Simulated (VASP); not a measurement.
# Li in VASP: notebook

The runs below take Li through single point, with PBE.

Program: VASP 6.6.1. These are calculated values, not measurements. Logs are shortened: lines on timing, memory, paths and dates and some standing lists are left out, and cuts for length are marked.

## (1) The cell of the first run

The structure is cubic, space group Pm-3m (No. 221). Conventional cell: a = 2.733 Å, b = 2.733 Å, c = 2.733 Å, α = 90.00°, β = 90.00°, γ = 90.00°. Li (site symmetry m-3m) has 6 Li at 2.73 Å within 3.6 Å.

This isn't the form of Li at room conditions, which is bcc.

## (2) Single point, PBE

INCAR

```
  PREC = Accurate
  ENCUT = 750
  EDIFF = 1E-6
  ISMEAR = 1
  SIGMA = 0.1
  LREAL = F
  LASPH = T
  NELM = 120
  ALGO = Normal
  ISIF = 2
  LWAVE = F
  LCHARG = F
  GGA = PE
  NBANDS = 8
  GGA_COMPAT = F
```

KPOINTS

```
Automatic mesh
0
Gamma
  20 20 20
```

POSCAR

```
Li
1.0
    2.7326704405      0.0000000000      0.0000000000
    0.0000000000      2.7326704405      0.0000000000
    0.0000000000      0.0000000000      2.7326704405
Li
1
Direct
    0.5000000000      0.5000000000      0.5000000000
```

Potentials or basis: VASP PAW PBE potentials, release 64 (Li_sv).

Run with:

```
$ cat potpaw_PBE.64/Li_sv/POTCAR > POTCAR
$ mpirun -np 1 vasp_std > vasp.out
```

OUTCAR:

```text
PREC = Accurate
   ENCUT = 750
   EDIFF = 1E-6
   ISMEAR = 1
   LREAL = F
   LASPH = T
   NELM = 120
   ISIF = 2
   GGA = PE

 ion  position               nearest neighbor table
   1  0.500  0.500  0.500-

  LATTYP: Found a simple cubic cell.
 ALAT       =     2.7326704405

  Lattice vectors:

 A1 = (   2.7326704405,   0.0000000000,   0.0000000000)
 A2 = (   0.0000000000,   2.7326704405,   0.0000000000)
 A3 = (   0.0000000000,   0.0000000000,   2.7326704405)

Analysis of symmetry for initial positions (statically):
=====================================================================
 Subroutine PRICEL returns:
 Original cell was already a primitive cell.

 Routine SETGRP: Setting up the symmetry group for a
 simple cubic supercell.

 Subroutine GETGRP returns: Found 48 space group operations
 (whereof 48 operations were pure point group operations)
 out of a pool of 48 trial point group operations.

The static configuration has the point symmetry O_h .

Analysis of symmetry for dynamics (positions and initial velocities):
=====================================================================
 Subroutine PRICEL returns:
 Original cell was already a primitive cell.

 Routine SETGRP: Setting up the symmetry group for a
 simple cubic supercell.

 Subroutine GETGRP returns: Found 48 space group operations
 (whereof 48 operations were pure point group operations)
 out of a pool of 48 trial point group operations.

The dynamic configuration has the point symmetry O_h .

 Subroutine INISYM returns: Found 48 space group operations
 (whereof 48 operations are pure point group operations),
 and found     1 'primitive' translations

----------------------------------------------------------------------------------------

                                     Primitive cell

  volume of cell :      20.4062

  direct lattice vectors                    reciprocal lattice vectors
     2.732670441  0.000000000  0.000000000     0.365942408  0.000000000  0.000000000
     0.000000000  2.732670441  0.000000000     0.000000000  0.365942408  0.000000000
     0.000000000  0.000000000  2.732670441     0.000000000  0.000000000  0.365942408

  length of vectors
     2.732670441  2.732670441  2.732670441     0.365942408  0.365942408  0.365942408

  position of ions in fractional coordinates (direct lattice)
     0.500000000  0.500000000  0.500000000

  ion indices of the primitive-cell ions
   primitive index   ion index
                 1           1

----------------------------------------------------------------------------------------

 KPOINTS: Automatic mesh

Automatic generation of k-mesh.
 Grid dimensions read from file:
 generate k-points for:   20   20   20

 Generating k-lattice:

  Cartesian coordinates                     Fractional coordinates (reciprocal lattice)
     0.018297120  0.000000000  0.000000000     0.050000000  0.000000000  0.000000000
     0.000000000  0.018297120  0.000000000     0.000000000  0.050000000  0.000000000
     0.000000000  0.000000000  0.018297120     0.000000000  0.000000000  0.050000000

  Length of vectors
     0.018297120  0.018297120  0.018297120

  Shift w.r.t. Gamma in fractional coordinates (k-lattice)
     0.000000000  0.000000000  0.000000000

 Subroutine IBZKPT returns following result:
 ===========================================

 Found    286 irreducible k-points:

 Following reciprocal coordinates:
            Coordinates               Weight
  0.000000  0.000000  0.000000      1.000000
  0.050000  0.000000  0.000000      6.000000
  0.100000  0.000000  0.000000      6.000000
  0.150000  0.000000  0.000000      6.000000
  0.200000  0.000000  0.000000      6.000000
  0.250000  0.000000  0.000000      6.000000
[... 16 lines left out ...]
  0.150000  0.100000  0.000000     24.000000
  0.200000  0.100000  0.000000     24.000000
 [... further k-points ...]
   k-points           NKPTS =    286   k-points in BZ     NKDIM =    286   number of bands    NBANDS=      8
   number of dos      NEDOS =    301   number of ions     NIONS =      1
   total plane-waves  NPLWV =  13824
   dimension x,y,z NGX =    24 NGY =   24 NGZ =   24
   dimension x,y,z NGXF=    48 NGYF=   48 NGZF=   48
   ions per type =               1
   NGX,Y,Z   is equivalent  to a cutoff of  14.60, 14.60, 14.60 a.u.
   NGXF,Y,Z  is equivalent  to a cutoff of  29.20, 29.20, 29.20 a.u.
 SYSTEM =  unknown system
   PREC   = accura    normal or accurate (medium, high low for compatibility)
   ISTART =      0    job   : 0-new  1-cont  2-samecut
   ICHARG =      2    charge: 1-file 2-atom 10-const
   ISPIN  =      1    spin polarized calculation?
   LNONCOLLINEAR =      F non collinear calculations
   LSORBIT =      F    spin-orbit coupling
   LASPH  =      T    aspherical Exc in radial PAW
   ENCUT  =  750.0 eV  55.12 Ry    7.42 a.u.   6.10  6.10  6.10*2*pi/ulx,y,z
   NELM   =    120;   NELMIN=  2; NELMDL= -5     # of ELM steps
   EDIFF  = 0.1E-05   stopping-criterion for ELM
   LREAL  =      F    real-space projection
   EDIFFG = 0.1E-04   stopping-criterion for IOM
   NSW    =      0    number of steps for IOM
   IBRION =     -1    ionic relax: 0-MD 1-quasi-New 2-CG
   NFREE  =      0    steps in history (QN), initial steepest desc. (CG)
   ISIF   =      2    stress and relaxation
   ISYM   =      2    0-nonsym 1-usesym 2-fastsym
   POTIM  = 0.5000    time-step for ionic-motion
   TEBEG  =    0.0;   TEEND  =   0.0 temperature during run
   PSTRESS=    0.0 pullay stress
   NELECT =       3.0000    total number of electrons
   NUPDOWN=      -1.0000    fix difference up-down
   EMIN   =  10.00;   EMAX   =-10.00  energy-range for DOS
   EFERMI =   0.00;   METHOD = LEGACY
   ISMEAR =     1;   SIGMA  =   0.10  broadening in eV -4-tet -1-fermi 0-gaus
   EFERMI_NEDOS =   21; number of points for ismear=-14 and -15
   IALGO  =     38    algorithm
   IMIX   =      4    mixing-type and parameters
     AMIX     =   0.40;   BMIX     =  1.00
     AMIX_MAG =   1.60;   BMIX_MAG =  1.00
  volume/ion in A,a.u.               =      20.41       137.71
  Fermi-wavevector in a.u.,A,eV,Ry     =   0.864028  1.632777 10.157361  0.746545
  Thomas-Fermi vector in A             =   1.982065
   LORBIT       =      0    0 simple, 1 ext, 2 COOP (PROOUT), +10 PAW based schemes
   GGA     = PE    functional components
   LHFCALC =     F    Hartree Fock is set to
   AEXX    =    0.0000 exact exchange contribution
   IVDW    =     0    specifies the selected vdW correction
   LEPSILON=     F    determine dielectric tensor
   LRPA    =     F    only Hartree local field effects (RPA)
 non-spin polarized calculation
 Methfessel and Paxton  Order N= 1 SIGMA  =   0.10
  energy-cutoff  :      750.00
  volume of cell :       20.41
 maximum number of plane-waves:       968
   NGX = 13   NGY = 13   NGZ = 13

 number of electron       3.0000001 magnetization

 Free energy of the ion-electron system (eV)
  ---------------------------------------------------
  ext. energy  EPLUGINS =         0.00000000
  ---------------------------------------------------
  free energy    TOTEN  =        -1.78568741 eV

  energy without entropy =       -1.78561785  energy(sigma->0) =       -1.78566422

 E-fermi :   0.5347     XC(G=0):  -7.0255

 val. band max:        0.5294940925   @ k =   0.3500   0.2500   0.2000
 cond. band min:       0.5408166357   @ k =   0.4000   0.2500   0.1000
 fundamental gap:      0.0113225431
 Fermi energy:         0.5346873656

 k-point     1 :       0.0000    0.0000    0.0000
  band No.  band energies     occupation
      1     -46.2083      2.00000
      2      -2.9229      2.00000
      3      12.5209      0.00000
      4      12.5209      0.00000
      5      12.5209      0.00000
      6      14.9038      0.00000
      7      14.9038      0.00000
      8      21.0334      0.00000

 k-point     2 :       0.0500    0.0000    0.0000
  band No.  band energies     occupation
      1     -46.2078      2.00000
      2      -2.8855      2.00000
      3      11.7307      0.00000
      4      12.5649      0.00000
      5      12.5649      0.00000
      6      14.9532      0.00000
      7      15.7476      0.00000
      8      21.0131      0.00000

 k-point     3 :       0.1000    0.0000    0.0000
  band No.  band energies     occupation
      1     -46.2063      2.00000
      2      -2.7740      2.00000
      3      10.3925      0.00000
      4      12.6964      0.00000
      5      12.6964      0.00000
      6      15.1010      0.00000
      7      17.2138      0.00000
      8      20.9835      0.00000

 k-point     4 :       0.1500    0.0000    0.0000
  band No.  band energies     occupation
      1     -46.2040      2.00000
      2      -2.5887      2.00000
      3       9.0288      0.00000
      4      12.9131      0.00000
      5      12.9131      0.00000
      6      15.3470      0.00000
      7      18.6082      0.00000
      8      21.1136      0.00000

 k-point     5 :       0.2000    0.0000    0.0000
  band No.  band energies     occupation
      1     -46.2010      2.00000
      2      -2.3311      2.00000
      3       7.7237      0.00000
      4      13.2111      0.00000
      5      13.2111      0.00000
      6      15.6902      0.00000
      7      19.3583      0.00000
      8      21.8765      0.00000
[... 177 lines left out ...]
 k-point    22 :       0.1000    0.1000    0.0000
  band No.  band energies     occupation
      1     -46.2043      2.00000
      2      -2.6236      2.00000
      3       9.9772      0.00000
      4      11.3137      0.00000
      5      12.8714      0.00000
      6      16.5073      0.00000
      7      18.1924      0.00000
      8      20.7998      0.00000

 k-point    23 :       0.1500    0.1000    0.0000
  band No.  band energies     occupation
      1     -46.2020      2.00000
      2      -2.4365      2.00000
      3       8.9506      0.00000
      4      11.2341      0.00000
      5      13.0876      0.00000
      6      16.9517      0.00000
      7      19.3620      0.00000
      8      20.7576      0.00000

 k-point    24 :       0.2000    0.1000    0.0000
  band No.  band energies     occupation
      1     -46.1990      2.00000
      2      -2.1764      2.00000
      3       7.7446      0.00000
      4      11.4620      0.00000
      5      13.3847      0.00000
      6      17.3214      0.00000
      7      19.6375      0.00000
      8      21.6420      0.00000

 [... further k-points ...]

------------------------ aborting loop because EDIFF is reached ----------------------------------------

  FORCE on cell =-STRESS in cart. coord.  units (eV):
  Direction    XX          YY          ZZ          XY          YZ          ZX
  --------------------------------------------------------------------------------------
  -------------------------------------------------------------------------------------
  Total       -0.0151430     -0.0151430     -0.0151430     -0.0000000      0.0000000     -0.0000000
  in kB       -1.1889383     -1.1889383     -1.1889383     -0.0000000      0.0000000     -0.0000000
  external PRESSURE =      -1.1889383 kB  Pullay stress =       0.0000000 kB

 VOLUME and BASIS-vectors are now :
 -----------------------------------------------------------------------------
  energy-cutoff  :      750.00
  volume of cell :       20.41
      direct lattice vectors                 reciprocal lattice vectors
     2.732670441  0.000000000  0.000000000     0.365942408  0.000000000  0.000000000
     0.000000000  2.732670441  0.000000000     0.000000000  0.365942408  0.000000000
     0.000000000  0.000000000  2.732670441     0.000000000  0.000000000  0.365942408

 POSITION                                       TOTAL-FORCE (eV/Angst)
 -----------------------------------------------------------------------------------
      1.36634      1.36634      1.36634         0.000000      0.000000      0.000000
 -----------------------------------------------------------------------------------
    total drift:                                0.000000      0.000000     -0.000000

  FREE ENERGIE OF THE ION-ELECTRON SYSTEM (eV)
  ---------------------------------------------------
  free  energy   TOTEN  =        -1.7856874061 eV

  energy  without entropy=       -1.7856178507  energy(sigma->0) =       -1.78566422
```

It took 24 s on 1 thread of Intel Xeon (Emerald Rapids), shared host; peak memory 0.17 GiB.

What came out:

| Property | Result |
| --- | --- |
| Free energy | -1.7857 eV |
| Pressure | -0.1 GPa |
| Band gap on the k mesh | zero (an odd number of electrons rules out a gap without spin polarisation) |

Levels at points of the mesh, in eV from the Fermi level:
| k point | band 1 | band 2 | band 3 | band 4 | band 5 |
| --- | --- | --- | --- | --- | --- |
| (0.00, 0.00, 0.00) | -46.74 | -3.46 | 11.99 | 11.99 | 11.99 |
| (0.50, 0.00, 0.00) | -46.72 | -0.67 | 2.04 | 14.91 | 14.91 |
| (0.50, 0.50, 0.00) | -46.70 | 3.20 | 3.20 | 5.73 | 8.35 |
| (0.50, 0.50, 0.50) | -46.68 | 6.71 | 6.71 | 6.71 | 10.16 |

## (3) Single point, PBE

INCAR

```
SYSTEM = Li
ALGO = Normal
EDIFF = 1E-6
ENCUT = 750
GGA = PE
GGA_COMPAT = .FALSE.
ISIF = 2
ISMEAR = 0
LASPH = .TRUE.
LCHARG = .FALSE.
LREAL = .FALSE.
LWAVE = .FALSE.
NBANDS = 8
NELM = 120
PREC = Accurate
SIGMA = 0.1
```

KPOINTS

```
k-points
0
G
  20 20 20
  0 0 0
```

POSCAR is that of step 2.

Potentials or basis: VASP PAW PBE potentials, release 64 (Li_sv).

Run with:

```
$ cat potpaw_PBE.64/Li_sv/POTCAR > POTCAR
$ mpirun -np 1 vasp_std > vasp.out
```

Run time: 20 s. Hardware: 1 thread of Intel Xeon 8481C, shared host; peak memory 0.17 GiB.

Results (log left out):

```
Free energy            : -1.7867 eV
Pressure               : -0.1 GPa
Band gap on the k mesh : zero (an odd number of electrons rules out a gap without spin polarisation)
```

Levels at points of the mesh, in eV from the Fermi level:
```csv
k point,band 1,band 2,band 3,band 4
"(0.00, 0.00, 0.00)",-46.75,-3.47,11.98,11.98
"(0.50, 0.00, 0.00)",-46.73,-0.68,2.03,14.90
"(0.50, 0.50, 0.00)",-46.71,3.19,3.19,5.72
"(0.50, 0.50, 0.50)",-46.69,6.70,6.70,6.70
```

## (4) Single point, PBE

Edit INCAR of step 3 so:

```diff
@@ -9,4 +9,6 @@
 LASPH = .TRUE.
-LCHARG = .FALSE.
+LCHARG = .TRUE.
+LELF = .TRUE.
 LREAL = .FALSE.
+LVHAR = .TRUE.
 LWAVE = .FALSE.
```

KPOINTS

```
k-points
0
G
  6 6 6
  0 0 0
```

POSCAR

```
Li
1.0
    2.7328799403      0.0000000000      0.0000000000
    0.0000000000      2.7328799403      0.0000000000
    0.0000000000      0.0000000000      2.7322514409
Li
1
Direct
    0.5000000000      0.5000000000      0.5000000000
```

Run with:

```
$ cat potpaw_PBE.64/Li_sv/POTCAR > POTCAR
$ mpirun -np 1 vasp_std > vasp.out
```

Run time: 5.1 s. Hardware: 1 thread of Intel Xeon 8481C, shared host; peak memory 0.13 GiB.

It converged, with:

* Free energy: -1.7797 eV
* Pressure: -0.2 GPa
* Band gap on the k mesh: zero (an odd number of electrons rules out a gap without spin polarisation)

Levels at points of the mesh, in eV from the Fermi level:
```csv
k point,band 1,band 2,band 3,band 4,band 5
"(0.00, 0.00, 0.00)",-46.90,-3.60,11.84,11.84,11.84
"(0.50, 0.00, 0.00)",-46.88,-0.81,1.90,14.76,14.77
"(0.50, 0.50, 0.00)",-46.86,3.06,3.06,5.58,8.20
"(0.00, 0.00, 0.50)",-46.88,-0.81,1.90,14.76,14.76
"(0.50, 0.00, 0.50)",-46.86,3.06,3.06,5.58,8.21
"(0.50, 0.50, 0.50)",-46.84,6.57,6.57,6.57,10.01
```

Caveat: the k points lie up to 0.38 Å⁻¹ apart, too coarse for converged energies and pressures of a metal.

## (5) Summary

```tsv
cell	k mesh	smearing	gap on the mesh (eV)	pressure (GPa)
a = 2.733 Å, 1 atom	20 × 20 × 20	methfessel-paxton 0.1 eV	none	-0.1
a = 2.733 Å, 1 atom	20 × 20 × 20	gaussian 0.1 eV	none	-0.1
a = 2.733, b = 2.733, c = 2.732 Å, 1 atom	6 × 6 × 6	gaussian 0.1 eV	none	-0.2
```

Alike in all rows: task single point; level PBE; potentials or basis VASP PAW PBE potentials, release 64 (Li_sv); no spin polarisation; cutoff (eV) 750.

Caveats: some runs use coarse meshes.

Absolute energies hang on the potentials; compare differences alone.

The gap in the log of VASP goes by the Fermi energy; the results here count the filled bands.